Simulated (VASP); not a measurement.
# WS2 in VASP: relaxation of the atoms with PBE+D3(BJ)

Aim: the relaxation of the atoms of WS2 with PBE+D3(BJ).

All numbers are computed with VASP 6.6.1; they aren't measurements. Logs are shortened: lines on timing, memory, paths and dates and some standing lists are left out, and cuts for length are marked.

### Step 1. The cell of the first run

The cell holds a slab with vacuum, 9 atoms: a = 3.154 Å, b = 3.154 Å, c = 30.293 Å, α = 90.00°, β = 90.00°, γ = 120.00°.

### Step 2. Relaxation of the atoms, PBE+D3(BJ)

Contents of INCAR:

```
  PREC = Accurate
  ENCUT = 450
  EDIFF = 1E-7
  ISMEAR = 0
  SIGMA = 0.05
  LREAL = F
  LASPH = T
  NELM = 120
  ALGO = Normal
  ISIF = 2
  LWAVE = F
  LCHARG = F
  LDIPOL = T
  IDIPOL = 3
  DIPOL = 0.5 0.5 0.500
  GGA = PE
  IVDW = 12
  IBRION = 2
  NSW = 80
  EDIFFG = -0.02
  GGA_COMPAT = F
  NELMIN = 4
  NELMDL = -8
```

Contents of KPOINTS:

```
regular mesh
0
Gamma
  9 9 1
```

Contents of POSCAR:

```
WS2
1.0
    3.1537893005      0.0000000000      0.0000000000
   -1.5768946503      2.7312616524      0.0000000000
    0.0000000000      0.0000000000     30.2931115581
S W
6 3
Direct
    0.6666666667      0.3333333333      0.2475810379
    0.6666666667      0.3333333333      0.3515591199
    0.3333333333      0.6666666667      0.4480109590
    0.3333333333      0.6666666667      0.5519890410
    0.6666666667      0.3333333333      0.6484408801
    0.6666666667      0.3333333333      0.7524189621
    0.3333333333      0.6666666667      0.2995700789
    0.6666666667      0.3333333333      0.5000000000
    0.3333333333      0.6666666667      0.7004299211
```

Potentials or basis: VASP PAW PBE potentials, release 64 (S, W_sv).

The run is started by

```bash
> cat potpaw_PBE.64/S/POTCAR potpaw_PBE.64/W_sv/POTCAR > POTCAR
> mpirun -np 1 vasp_std > vasp.out
```

OUTCAR:

```text
PREC = Accurate
   ENCUT = 450
   EDIFF = 1E-7
   ISMEAR = 0
   LREAL = F
   LASPH = T
   NELM = 120
   ISIF = 2
   GGA = PE
   IVDW = 12
   IBRION = 2
   NSW = 80
   EDIFFG = -0.02
   NELMIN = 4
   NELMDL = -8
 IVDW          = 12

 ion  position               nearest neighbor table
   1  0.667  0.333  0.248-   7 2.41   7 2.41   7 2.41
   2  0.667  0.333  0.352-   7 2.41   7 2.41   7 2.41
   3  0.333  0.667  0.448-   8 2.41   8 2.41   8 2.41
   4  0.333  0.667  0.552-   8 2.41   8 2.41   8 2.41
   5  0.667  0.333  0.648-   9 2.41   9 2.41   9 2.41
   6  0.667  0.333  0.752-   9 2.41   9 2.41   9 2.41
   7  0.333  0.667  0.300-   1 2.41   2 2.41   1 2.41   2 2.41   1 2.41   2 2.41
   8  0.667  0.333  0.500-   3 2.41   4 2.41   3 2.41   4 2.41   3 2.41   4 2.41
   9  0.333  0.667  0.700-   6 2.41   5 2.41   6 2.41   5 2.41   6 2.41   5 2.41

  LATTYP: Found a hexagonal cell.
 ALAT       =     3.1537893005
 C/A-ratio  =     9.6053060847

  Lattice vectors:

 A1 = (   3.1537893005,   0.0000000000,   0.0000000000)
 A2 = (  -1.5768946503,   2.7312616524,   0.0000000000)
 A3 = (   0.0000000000,   0.0000000000,  30.2931115581)

Analysis of symmetry for initial positions (statically):
=====================================================================
 Subroutine PRICEL returns:
 Original cell was already a primitive cell.

 Routine SETGRP: Setting up the symmetry group for a
 hexagonal supercell.

 Subroutine GETGRP returns: Found 12 space group operations
 (whereof 12 operations were pure point group operations)
 out of a pool of 24 trial point group operations.

The static configuration has the point symmetry D_3h.

Analysis of symmetry for dynamics (positions and initial velocities):
=====================================================================
 Subroutine PRICEL returns:
 Original cell was already a primitive cell.

 Routine SETGRP: Setting up the symmetry group for a
 hexagonal supercell.

 Subroutine GETGRP returns: Found 12 space group operations
 (whereof 12 operations were pure point group operations)
 out of a pool of 24 trial point group operations.

The dynamic configuration has the point symmetry D_3h.

 Subroutine INISYM returns: Found 12 space group operations
 (whereof 12 operations are pure point group operations),
 and found     1 'primitive' translations

----------------------------------------------------------------------------------------

                                     Primitive cell

  volume of cell :     260.9395

  direct lattice vectors                    reciprocal lattice vectors
     3.153789301  0.000000000  0.000000000     0.317078887  0.183065581  0.000000000
    -1.576894650  2.731261652  0.000000000     0.000000000  0.366131161  0.000000000
     0.000000000  0.000000000 30.293111558     0.000000000  0.000000000  0.033010805

  length of vectors
     3.153789301  3.153789301 30.293111558     0.366131161  0.366131161  0.033010805

  position of ions in fractional coordinates (direct lattice)
     0.666666667  0.333333333  0.247581038
     0.666666667  0.333333333  0.351559120
     0.333333333  0.666666667  0.448010959
     0.333333333  0.666666667  0.551989041
     0.666666667  0.333333333  0.648440880
     0.666666667  0.333333333  0.752418962
     0.333333333  0.666666667  0.299570079
     0.666666667  0.333333333  0.500000000
     0.333333333  0.666666667  0.700429921

  ion indices of the primitive-cell ions
   primitive index   ion index
                 1           1
                 2           2
                 3           3
                 4           4
                 5           5
                 6           6
                 7           7
                 8           8
                 9           9

----------------------------------------------------------------------------------------

 KPOINTS: regular mesh

Automatic generation of k-mesh.
 Grid dimensions read from file:
 generate k-points for:    9    9    1

 Generating k-lattice:

  Cartesian coordinates                     Fractional coordinates (reciprocal lattice)
     0.035230987  0.020340620  0.000000000     0.111111111  0.000000000  0.000000000
     0.000000000  0.040681240  0.000000000     0.000000000  0.111111111  0.000000000
     0.000000000  0.000000000  0.033010805     0.000000000  0.000000000  1.000000000

  Length of vectors
     0.040681240  0.040681240  0.033010805

  Shift w.r.t. Gamma in fractional coordinates (k-lattice)
     0.000000000  0.000000000  0.000000000

 Subroutine IBZKPT returns following result:
 ===========================================

 Found     12 irreducible k-points:

 Following reciprocal coordinates:
            Coordinates               Weight
  0.000000  0.000000  0.000000      1.000000
  0.111111  0.000000  0.000000      6.000000
  0.222222  0.000000  0.000000      6.000000
  0.333333 -0.000000  0.000000      6.000000
  0.444444  0.000000  0.000000      6.000000
  0.111111  0.111111  0.000000      6.000000
  0.222222  0.111111  0.000000     12.000000
  0.333333  0.111111  0.000000     12.000000
  0.444444  0.111111  0.000000      6.000000
  0.222222  0.222222  0.000000      6.000000
  0.333333  0.222222  0.000000     12.000000
  0.333333  0.333333  0.000000      2.000000
   k-points           NKPTS =     12   k-points in BZ     NKDIM =     12   number of bands    NBANDS=     46
   number of dos      NEDOS =    301   number of ions     NIONS =      9
   total plane-waves  NPLWV = 120960
   dimension x,y,z NGX =    24 NGY =   24 NGZ =  210
   dimension x,y,z NGXF=    48 NGYF=   48 NGZF=  420
   ions per type =               6   3
   NGX,Y,Z   is equivalent  to a cutoff of  12.65, 12.65, 11.52 a.u.
   NGXF,Y,Z  is equivalent  to a cutoff of  25.30, 25.30, 23.05 a.u.
 SYSTEM =  unknown system
   PREC   = accura    normal or accurate (medium, high low for compatibility)
   ISTART =      0    job   : 0-new  1-cont  2-samecut
   ICHARG =      2    charge: 1-file 2-atom 10-const
   ISPIN  =      1    spin polarized calculation?
   LNONCOLLINEAR =      F non collinear calculations
   LSORBIT =      F    spin-orbit coupling
   LASPH  =      T    aspherical Exc in radial PAW
   ENCUT  =  450.0 eV  33.07 Ry    5.75 a.u.   5.46  5.46 52.40*2*pi/ulx,y,z
   NELM   =    120;   NELMIN=  4; NELMDL= -8     # of ELM steps
   EDIFF  = 0.1E-06   stopping-criterion for ELM
   LREAL  =      F    real-space projection
   EDIFFG = -.2E-01   stopping-criterion for IOM
   NSW    =     80    number of steps for IOM
   IBRION =      2    ionic relax: 0-MD 1-quasi-New 2-CG
   NFREE  =      1    steps in history (QN), initial steepest desc. (CG)
   ISIF   =      2    stress and relaxation
   ISYM   =      2    0-nonsym 1-usesym 2-fastsym
   POTIM  = 0.5000    time-step for ionic-motion
   TEBEG  =    0.0;   TEEND  =   0.0 temperature during run
   PSTRESS=    0.0 pullay stress
   NELECT =      78.0000    total number of electrons
   NUPDOWN=      -1.0000    fix difference up-down
   EMIN   =  10.00;   EMAX   =-10.00  energy-range for DOS
   EFERMI =   0.00;   METHOD = LEGACY
   ISMEAR =     0;   SIGMA  =   0.05  broadening in eV -4-tet -1-fermi 0-gaus
   EFERMI_NEDOS =   21; number of points for ismear=-14 and -15
   IALGO  =     38    algorithm
   IMIX   =      4    mixing-type and parameters
     AMIX     =   0.40;   BMIX     =  1.00
     AMIX_MAG =   1.60;   BMIX_MAG =  1.00
  volume/ion in A,a.u.               =      28.99       195.66
  Fermi-wavevector in a.u.,A,eV,Ry     =   1.094611  2.068515 16.302132  1.198173
  Thomas-Fermi vector in A             =   2.230919
   LORBIT       =      0    0 simple, 1 ext, 2 COOP (PROOUT), +10 PAW based schemes
   GGA     = PE    functional components
   LHFCALC =     F    Hartree Fock is set to
   AEXX    =    0.0000 exact exchange contribution
   IVDW    =    12    specifies the selected vdW correction
   LEPSILON=     F    determine dielectric tensor
   LRPA    =     F    only Hartree local field effects (RPA)
 conjugate gradient relaxation of ions
 non-spin polarized calculation
 Gauss-broadening in eV      SIGMA  =   0.05
  energy-cutoff  :      450.00
  volume of cell :      260.94
 maximum number of plane-waves:      5757
 NGX is ok and might be reduce to    24
   NGX = 11   NGY = 11   NGZ =105

--------------------------------------- Ionic step        1  -------------------------------------------

 number of electron      77.9999993 magnetization

 Free energy of the ion-electron system (eV)
  ---------------------------------------------------
  ext. energy  EPLUGINS =         0.00000000
  ---------------------------------------------------
  free energy    TOTEN  =       -70.84676853 eV

  energy without entropy =      -70.84676853  energy(sigma->0) =      -70.84676853

------------------------ aborting loop because EDIFF is reached ----------------------------------------

 Edisp (eV)   -3.53035

 E8    (eV) :    -1.5160

  FORCE on cell =-STRESS in cart. coord.  units (eV):
  Direction    XX          YY          ZZ          XY          YZ          ZX
  --------------------------------------------------------------------------------------
  -------------------------------------------------------------------------------------
  Total       0.23618     0.23618     0.18914    -0.00000     0.00000     0.00000
  in kB       1.45015     1.45015     1.16135    -0.00000     0.00000     0.00000
  external pressure =        1.35 kB  Pullay stress =        0.00 kB
[... 118 lines left out ...]
  FREE ENERGIE OF THE ION-ELECTRON SYSTEM (eV)
  ---------------------------------------------------
  free  energy   TOTEN  =       -74.3772426361 eV

  energy  without entropy=      -74.3772426361  energy(sigma->0) =      -74.37724264

 dipolmoment           0.000000      0.000000      0.000000 electrons x Angstroem

--------------------------------------- Ionic step        4  -------------------------------------------

 number of electron      77.9999993 magnetization

 dipolmoment           0.000000      0.000000     -0.000000 electrons x Angstroem

 Free energy of the ion-electron system (eV)
  ---------------------------------------------------
  ext. energy  EPLUGINS =         0.00000000
  ---------------------------------------------------
  free energy    TOTEN  =       -70.84735319 eV

  energy without entropy =      -70.84735319  energy(sigma->0) =      -70.84735319

 E-fermi :   2.8022     XC(G=0):  -7.0132

 val. band max:        2.5348678852   @ k =   0.0000   0.0000   0.0000
 cond. band min:       3.7810837324   @ k =   0.2222   0.1111   0.0000
 fundamental gap:      1.2462158471
 Fermi energy:         2.8021602283

 k-point     1 :       0.0000    0.0000    0.0000
  band No.  band energies     occupation
      1     -71.9988      2.00000
      2     -71.9965      2.00000
      3     -71.9965      2.00000
      4     -36.2563      2.00000
      5     -36.2529      2.00000
      6     -36.2529      2.00000
[... 577 lines left out ...]
     45       5.7266      0.00000
     46       5.9798      0.00000

------------------------ aborting loop because EDIFF is reached ----------------------------------------

 vacuum level on the upper side and lower side of the slab       (xc-potential included)        -0.080        -0.080

 Edisp (eV)   -3.52991

 E8    (eV) :    -1.5158

  FORCE on cell =-STRESS in cart. coord.  units (eV):
  Direction    XX          YY          ZZ          XY          YZ          ZX
  --------------------------------------------------------------------------------------
  -------------------------------------------------------------------------------------
  Total       0.14493     0.14493    -0.05921    -0.00000     0.00000     0.00000
  in kB       0.88989     0.88989    -0.36355    -0.00000     0.00000     0.00000
  external pressure =        0.47 kB  Pullay stress =        0.00 kB
[... 24 lines left out ...]
  FREE ENERGIE OF THE ION-ELECTRON SYSTEM (eV)
  ---------------------------------------------------
  free  energy   TOTEN  =       -74.3772632765 eV

  energy  without entropy=      -74.3772632765  energy(sigma->0) =      -74.37726328

 reached required accuracy - stopping structural energy minimisation

 vacuum level on the upper side and lower side of the slab         7.574         7.574
```

It took 7.4 min on 1 thread of Intel Xeon Platinum 8259CL at 2.50GHz (Skylake/Cascade Lake), shared host; peak memory 0.4 GiB.

What came out:

```
Free energy                  : -74.3773 eV
Energy gained by relaxing    : 0.0 meV/atom
Ionic steps                  : 4
Largest force after relaxing : 0.012 eV/Å
Band gap on the k mesh       : 1.25 eV (least direct gap 1.86 eV)
Dispersion energy per atom   : -0.392 eV
```

Forces in eV/Å, atoms in the order of the input:
```
S    0.000  0.000 -0.002
S    0.000  0.000 -0.012
S    0.000  0.000  0.001
S    0.000  0.000 -0.001
S    0.000  0.000  0.012
S    0.000  0.000  0.002
W    0.000  0.000  0.006
W    0.000  0.000  0.000
W    0.000  0.000 -0.006
```

Step by step:
```csv
step,energy change (eV),largest force (eV/Å),pressure (GPa)
1,0.0000,0.0536,0.14
2,-0.0001,0.0461,0.06
3,-0.0001,0.0204,0.08
4,-0.0001,0.0118,0.05
```

Final structure:
```
S W
1.0
     3.15379    0.00000    0.00000
    -1.57689    2.73126    0.00000
     0.00000    0.00000   30.29311
S W
6 3
Direct
  0.66667 0.33333 0.24750
  0.66667 0.33333 0.35161
  0.33333 0.66667 0.44801
  0.33333 0.66667 0.55199
  0.66667 0.33333 0.64839
  0.66667 0.33333 0.75250
  0.33333 0.66667 0.29958
  0.66667 0.33333 0.50000
  0.33333 0.66667 0.70042
```

Caveat: spin-orbit coupling is left out, which moves the levels of the heavy elements.
